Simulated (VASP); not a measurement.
Input of a VASP 6.6.1 run:

Contents of INCAR:

```
ALGO     = Normal         # electronic algorithm
DIPOL    = 0.5 0.5 0.500
EDIFF    = 1E-6           # SCF threshold, eV
ENCUT    = 400            # plane-wave cutoff, eV
GGA      = PE             # functional
GGA_COMPAT= F            
IDIPOL   = 3            
ISIF     = 2              # what is computed and relaxed
ISMEAR   = 0              # smearing method
IVDW     = 12             # dispersion correction
LASPH    = T              # aspherical terms in the spheres
LCHARG   = F              # write CHGCAR
LDIPOL   = T            
LREAL    = F              # projectors in reciprocal space
LWAVE    = F              # write WAVECAR
NBANDS   = 18             # bands
NELM     = 120            # most SCF steps
NELMDL   = -8           
PREC     = Accurate       # precision mode
SIGMA    = 0.1            # smearing width, eV
```

File KPOINTS:

```
k-points
0
Gamma
  15 15 1
```

Contents of POSCAR:

```
PtS2
1.0
    3.4280000000      0.0000000000      0.0000000000
   -1.7140000000      2.9687350842      0.0000000000
    0.0000000000      0.0000000000     32.0000000000
Pt S
1 2
Direct
    0.0000000000      0.0000000000      0.5000000000
    0.3333333333      0.6666666667      0.5442968750
    0.3333333333      0.6666666667      0.4557031250
```

Potentials or basis: VASP PAW PBE potentials, release 64 (Pt, S).

The run is started by

```sh
$ cat potpaw_PBE.64/Pt/POTCAR potpaw_PBE.64/S/POTCAR > POTCAR
$ mpirun -np 1 vasp_std > vasp.out
```

**Question.** What does it give for the largest force?

**Answer.** 0.040 eV/Å.

**Question.** What does it give for the dispersion energy per atom?

**Answer.** -0.284 eV.

Forces on the atoms (eV/Å):
```
Pt   0.000  0.000  0.000
S    0.000  0.000 -0.040
S    0.000  0.000  0.040
```

Run time: the PBE+D3(BJ) single point behind this (3 atoms in its input) took 1.7 min of wall time on one MPI rank of Intel Xeon 8481C. The host was shared with other jobs, which can slow a run.
